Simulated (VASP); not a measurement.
# SbPd3 (Fm-3m) in VASP: relaxation of cell and atoms with LDA

Aim: the relaxation of cell and atoms of SbPd3 with LDA.

Program: VASP 6.6.1. These are calculated values, not measurements. Logs are shortened: lines on timing, memory, paths and dates and some standing lists are left out, and cuts for length are marked.

### 1 The cell of the first run

The structure is cubic, space group Fm-3m (No. 225). Conventional cell: a = 6.388 Å, b = 6.388 Å, c = 6.388 Å, α = 90.00°, β = 90.00°, γ = 90.00°. Sb (site symmetry m-3m) has 14 Pd at 2.77 to 3.19 Å within 3.6 Å. Pd (site symmetry -43m) has 10 Pd at 2.77 to 3.19 Å and 4 Sb at 2.77 Å within 3.6 Å. Within 3.6 Å of Pd (site symmetry m-3m) lie 8 Pd at 2.77 Å and 6 Sb at 3.19 Å.

### 2 Relaxation of cell and atoms, LDA

INCAR

```
  PREC = Accurate
  ENCUT = 500
  EDIFF = 1E-7
  ISMEAR = -1
  SIGMA = 0.05
  LREAL = False
  LASPH = True
  NELM = 120
  ALGO = Normal
  ISIF = 3
  LWAVE = False
  LCHARG = False
  GGA = CA
  IBRION = 2
  NSW = 60
  EDIFFG = -0.03
  GGA_COMPAT = False
  NELMIN = 4
```

KPOINTS

```
regular mesh
0
Gamma
  7 7 7
```

POSCAR

```
SbPd3
1.0
    0.0000000000      3.1938781700      3.1938781700
    3.1938781700      0.0000000000      3.1938781700
    3.1938781700      3.1938781700      0.0000000000
Sb Pd
1 3
Direct
    0.5000000000      0.5000000000      0.5000000000
    0.7500000000      0.7500000000      0.7500000000
    0.2500000000      0.2500000000      0.2500000000
    0.0000000000      0.0000000000      0.0000000000
```

Potentials or basis: VASP PAW LDA potentials, release 64 (Sb, Pd).

Started as:

```bash
cat potpaw_LDA.64/Sb/POTCAR potpaw_LDA.64/Pd/POTCAR > POTCAR
mpirun -np 1 vasp_std > vasp.out
```

OUTCAR:

```text
PREC = Accurate
   ENCUT = 500
   EDIFF = 1E-7
   ISMEAR = -1
   LREAL = False
   LASPH = True
   NELM = 120
   ISIF = 3
   GGA = CA
   IBRION = 2
   NSW = 60
   EDIFFG = -0.03
   NELMIN = 4

 ion  position               nearest neighbor table
   1  0.500  0.500  0.500-   2 2.77   3 2.77   3 2.77   3 2.77   3 2.77   2 2.77   2 2.77   2 2.77
                             4 3.19   4 3.19   4 3.19   4 3.19   4 3.19   4 3.19
   2  0.750  0.750  0.750-   1 2.77   4 2.77   1 2.77   1 2.77   1 2.77   4 2.77   4 2.77   4 2.77
                             3 3.19   3 3.19   3 3.19   3 3.19   3 3.19   3 3.19
   3  0.250  0.250  0.250-   1 2.77   4 2.77   4 2.77   4 2.77   4 2.77   1 2.77   1 2.77   1 2.77
                             2 3.19   2 3.19   2 3.19   2 3.19   2 3.19   2 3.19
   4  0.000  0.000  0.000-   2 2.77   3 2.77   2 2.77   2 2.77   2 2.77   3 2.77   3 2.77   3 2.77
                             1 3.19   1 3.19   1 3.19   1 3.19   1 3.19   1 3.19

  LATTYP: Found a face centered cubic cell.
 ALAT       =     6.3877563400

  Lattice vectors:

 A1 = (   0.0000000000,   3.1938781700,   3.1938781700)
 A2 = (   3.1938781700,   0.0000000000,   3.1938781700)
 A3 = (   3.1938781700,   3.1938781700,   0.0000000000)

Analysis of symmetry for initial positions (statically):
=====================================================================
 Subroutine PRICEL returns:
 Original cell was already a primitive cell.

 Routine SETGRP: Setting up the symmetry group for a
 face centered cubic supercell.

 Subroutine GETGRP returns: Found 48 space group operations
 (whereof 48 operations were pure point group operations)
 out of a pool of 48 trial point group operations.

The static configuration has the point symmetry O_h .

Analysis of symmetry for dynamics (positions and initial velocities):
=====================================================================
 Subroutine PRICEL returns:
 Original cell was already a primitive cell.

 Routine SETGRP: Setting up the symmetry group for a
 face centered cubic supercell.

 Subroutine GETGRP returns: Found 48 space group operations
 (whereof 48 operations were pure point group operations)
 out of a pool of 48 trial point group operations.

The dynamic configuration has the point symmetry O_h .

 Subroutine INISYM returns: Found 48 space group operations
 (whereof 48 operations are pure point group operations),
 and found     1 'primitive' translations

----------------------------------------------------------------------------------------

                                     Primitive cell

  volume of cell :      65.1606

  direct lattice vectors                    reciprocal lattice vectors
     0.000000000  3.193878170  3.193878170    -0.156549490  0.156549490  0.156549490
     3.193878170  0.000000000  3.193878170     0.156549490 -0.156549490  0.156549490
     3.193878170  3.193878170  0.000000000     0.156549490  0.156549490 -0.156549490

  length of vectors
     4.516825825  4.516825825  4.516825825     0.271151671  0.271151671  0.271151671

  position of ions in fractional coordinates (direct lattice)
     0.500000000  0.500000000  0.500000000
     0.750000000  0.750000000  0.750000000
     0.250000000  0.250000000  0.250000000
     0.000000000  0.000000000  0.000000000

  ion indices of the primitive-cell ions
   primitive index   ion index
                 1           1
                 2           2
                 3           3
                 4           4

----------------------------------------------------------------------------------------

 KPOINTS: regular mesh

Automatic generation of k-mesh.
 Grid dimensions read from file:
 generate k-points for:    7    7    7

 Generating k-lattice:

  Cartesian coordinates                     Fractional coordinates (reciprocal lattice)
    -0.022364213  0.022364213  0.022364213     0.142857143  0.000000000  0.000000000
     0.022364213 -0.022364213  0.022364213     0.000000000  0.142857143  0.000000000
     0.022364213  0.022364213 -0.022364213     0.000000000  0.000000000  0.142857143

  Length of vectors
     0.038735953  0.038735953  0.038735953

  Shift w.r.t. Gamma in fractional coordinates (k-lattice)
     0.000000000  0.000000000  0.000000000

 Subroutine IBZKPT returns following result:
 ===========================================

 Found     20 irreducible k-points:

 Following reciprocal coordinates:
            Coordinates               Weight
  0.000000  0.000000  0.000000      1.000000
  0.142857  0.000000  0.000000      8.000000
  0.285714  0.000000  0.000000      8.000000
  0.428571  0.000000  0.000000      8.000000
  0.142857  0.142857  0.000000      6.000000
  0.285714  0.142857  0.000000     24.000000
[... 12 lines left out ...]
 -0.428571  0.428571  0.142857     24.000000
 -0.285714  0.428571  0.142857     24.000000
   k-points           NKPTS =     20   k-points in BZ     NKDIM =     20   number of bands    NBANDS=     21
   number of dos      NEDOS =    301   number of ions     NIONS =      4
   total plane-waves  NPLWV =  46656
   dimension x,y,z NGX =    36 NGY =   36 NGZ =   36
   dimension x,y,z NGXF=    72 NGYF=   72 NGZF=   72
   ions per type =               1   3
   NGX,Y,Z   is equivalent  to a cutoff of  13.25, 13.25, 13.25 a.u.
   NGXF,Y,Z  is equivalent  to a cutoff of  26.50, 26.50, 26.50 a.u.
 SYSTEM =  unknown system
   PREC   = accura    normal or accurate (medium, high low for compatibility)
   ISTART =      0    job   : 0-new  1-cont  2-samecut
   ICHARG =      2    charge: 1-file 2-atom 10-const
   ISPIN  =      1    spin polarized calculation?
   LNONCOLLINEAR =      F non collinear calculations
   LSORBIT =      F    spin-orbit coupling
   LASPH  =      T    aspherical Exc in radial PAW
   ENCUT  =  500.0 eV  36.75 Ry    6.06 a.u.   8.24  8.24  8.24*2*pi/ulx,y,z
   NELM   =    120;   NELMIN=  4; NELMDL= -5     # of ELM steps
   EDIFF  = 0.1E-06   stopping-criterion for ELM
   LREAL  =      F    real-space projection
   EDIFFG = -.3E-01   stopping-criterion for IOM
   NSW    =     60    number of steps for IOM
   IBRION =      2    ionic relax: 0-MD 1-quasi-New 2-CG
   NFREE  =      1    steps in history (QN), initial steepest desc. (CG)
   ISIF   =      3    stress and relaxation
   ISYM   =      2    0-nonsym 1-usesym 2-fastsym
   POTIM  = 0.5000    time-step for ionic-motion
   TEBEG  =    0.0;   TEEND  =   0.0 temperature during run
   PSTRESS=    0.0 pullay stress
   NELECT =      35.0000    total number of electrons
   NUPDOWN=      -1.0000    fix difference up-down
   EMIN   =  10.00;   EMAX   =-10.00  energy-range for DOS
   EFERMI =   0.00;   METHOD = LEGACY
   ISMEAR =    -1;   SIGMA  =   0.05  broadening in eV -4-tet -1-fermi 0-gaus
   EFERMI_NEDOS =   21; number of points for ismear=-14 and -15
   IALGO  =     38    algorithm
   IMIX   =      4    mixing-type and parameters
     AMIX     =   0.40;   BMIX     =  1.00
     AMIX_MAG =   1.60;   BMIX_MAG =  1.00
  volume/ion in A,a.u.               =      16.29       109.93
  Fermi-wavevector in a.u.,A,eV,Ry     =   1.330768  2.514788 24.095166  1.770945
  Thomas-Fermi vector in A             =   2.459830
   LORBIT       =      0    0 simple, 1 ext, 2 COOP (PROOUT), +10 PAW based schemes
   GGA     = CA    functional components
   LHFCALC =     F    Hartree Fock is set to
   AEXX    =    0.0000 exact exchange contribution
   IVDW    =     0    specifies the selected vdW correction
   LEPSILON=     F    determine dielectric tensor
   LRPA    =     F    only Hartree local field effects (RPA)
 conjugate gradient relaxation of ions
 non-spin polarized calculation
  energy-cutoff  :      500.00
  volume of cell :       65.16
 maximum number of plane-waves:      1673
 NGX is ok and might be reduce to    36

--------------------------------------- Ionic step        1  -------------------------------------------

 number of electron      34.9999996 magnetization

 Free energy of the ion-electron system (eV)
  ---------------------------------------------------
  ext. energy  EPLUGINS =         0.00000000
  ---------------------------------------------------
  free energy    TOTEN  =       -25.75845778 eV

  energy without entropy =      -25.74074818  energy(sigma->0) =      -25.74960298

------------------------ aborting loop because EDIFF is reached ----------------------------------------

  FORCE on cell =-STRESS in cart. coord.  units (eV):
  Direction    XX          YY          ZZ          XY          YZ          ZX
  --------------------------------------------------------------------------------------
  -------------------------------------------------------------------------------------
  Total       -3.1059282     -3.1059282     -3.1059282      0.0000000     -0.0000000      0.0000000
  in kB      -76.3689752    -76.3689752    -76.3689752      0.0000000     -0.0000000      0.0000000
  external PRESSURE =     -76.3689752 kB  Pullay stress =       0.0000000 kB

 VOLUME and BASIS-vectors are now :
 -----------------------------------------------------------------------------
  energy-cutoff  :      500.00
  volume of cell :       65.16
      direct lattice vectors                 reciprocal lattice vectors
     0.000000000  3.193878170  3.193878170    -0.156549490  0.156549490  0.156549490
     3.193878170  0.000000000  3.193878170     0.156549490 -0.156549490  0.156549490
     3.193878170  3.193878170  0.000000000     0.156549490  0.156549490 -0.156549490
[... 39 lines left out ...]
 POSITION                                       TOTAL-FORCE (eV/Angst)
 -----------------------------------------------------------------------------------
      3.07424      3.07424      3.07424        -0.000000     -0.000000      0.000000
      4.61136      4.61136      4.61136        -0.000000     -0.000000     -0.000000
      1.53712      1.53712      1.53712         0.000000      0.000000      0.000000
      3.07424      6.14847      3.07424        -0.000000     -0.000000      0.000000
 -----------------------------------------------------------------------------------
    total drift:                                0.000000      0.000000      0.000000

  FREE ENERGIE OF THE ION-ELECTRON SYSTEM (eV)
  ---------------------------------------------------
  free  energy   TOTEN  =       -25.6488782717 eV

  energy  without entropy=      -25.6326427062  energy(sigma->0) =      -25.64076049

--------------------------------------- Ionic step        3  -------------------------------------------

 number of electron      35.0000005 magnetization

 Free energy of the ion-electron system (eV)
  ---------------------------------------------------
  ext. energy  EPLUGINS =         0.00000000
  ---------------------------------------------------
  free energy    TOTEN  =       -25.83239897 eV

  energy without entropy =      -25.81557355  energy(sigma->0) =      -25.82398626

 E-fermi :  11.5040     XC(G=0): -13.1138

 val. band max:       11.4698143874   @ k =   0.0000   0.0000   0.0000
 cond. band min:      11.5180855650   @ k =   0.4286   0.2857   0.1429
 fundamental gap:      0.0482711776
 Fermi energy:        11.5040394630

 k-point     1 :       0.0000    0.0000    0.0000
  band No.  band energies     occupation
      1      -0.6180      2.00000
      2       5.8370      2.00000
      3       5.8370      2.00000
      4       5.8370      2.00000
      5       6.3120      2.00000
      6       6.3120      2.00000
[... 13 lines left out ...]
     20      13.9131      0.00000
     21      16.9204      0.00000
[... 476 lines left out ...]
 POSITION                                       TOTAL-FORCE (eV/Angst)
 -----------------------------------------------------------------------------------
      3.14581      3.14581      3.14581         0.000000      0.000000      0.000000
      4.71871      4.71871      4.71871         0.000000      0.000000     -0.000000
      1.57290      1.57290      1.57290        -0.000000     -0.000000      0.000000
      0.00000     -0.00000      0.00000         0.000000      0.000000      0.000000
 -----------------------------------------------------------------------------------
    total drift:                                0.000000      0.000000      0.000000

  FREE ENERGIE OF THE ION-ELECTRON SYSTEM (eV)
  ---------------------------------------------------
  free  energy   TOTEN  =       -25.8323989691 eV

  energy  without entropy=      -25.8155735454  energy(sigma->0) =      -25.82398626

 reached required accuracy - stopping structural energy minimisation
```

Run time: 57 s. Hardware: 1 thread of Intel Xeon 8481C, shared host; peak memory 0.19 GiB.

What came out:

| Property | Result |
| --- | --- |
| Free energy | -25.8324 eV |
| Relaxed volume | 15.57 Å³/atom |
| Relaxed cell | a = 4.449 Å, b = 4.449 Å, c = 4.449 Å, α = 60.00°, β = 60.00°, γ = 60.00° |
| Space group after relaxing (to 0.1 Å) | Fm-3m (No. 225) |
| Energy gained by relaxing | 18.5 meV/atom |
| Ionic steps | 3 |
| Pressure after relaxing | -0.2 GPa |
| Band gap on the k mesh | zero (an odd number of electrons rules out a gap without spin polarisation) |

The path:
| step | energy change (eV) | largest force (eV/Å) | pressure (GPa) | volume (Å³) |
| --- | --- | --- | --- | --- |
| 1 | 0.0000 | 0.0000 | -7.64 | 65.16 |
| 2 | 0.1096 | 0.0000 | 15.44 | 58.11 |
| 3 | -0.0739 | 0.0000 | -0.16 | 62.26 |

Final structure:
```yaml
crystal:
  lattice:
    - [0.00000, 3.14581, 3.14581]
    - [3.14581, 0.00000, 3.14581]
    - [3.14581, 3.14581, 0.00000]
  atoms:
    - { symbol: Sb, position: [0.50000, 0.50000, 0.50000] }
    - { symbol: Pd, position: [0.75000, 0.75000, 0.75000] }
    - { symbol: Pd, position: [0.25000, 0.25000, 0.25000] }
    - { symbol: Pd, position: [0.00000, 0.00000, 0.00000] }
```

Levels at points of the mesh, in eV from the Fermi level:
```
           k point  band 15  band 16  band 17  band 18  band 19  band 20
(0.00, 0.00, 0.00)    -1.41    -1.41    -0.03     2.41     2.41     2.41
```

Caveat: spin-orbit coupling is left out, which moves the levels of the heavy elements.

The gap in the log of VASP goes by the Fermi energy; the results here count the filled bands.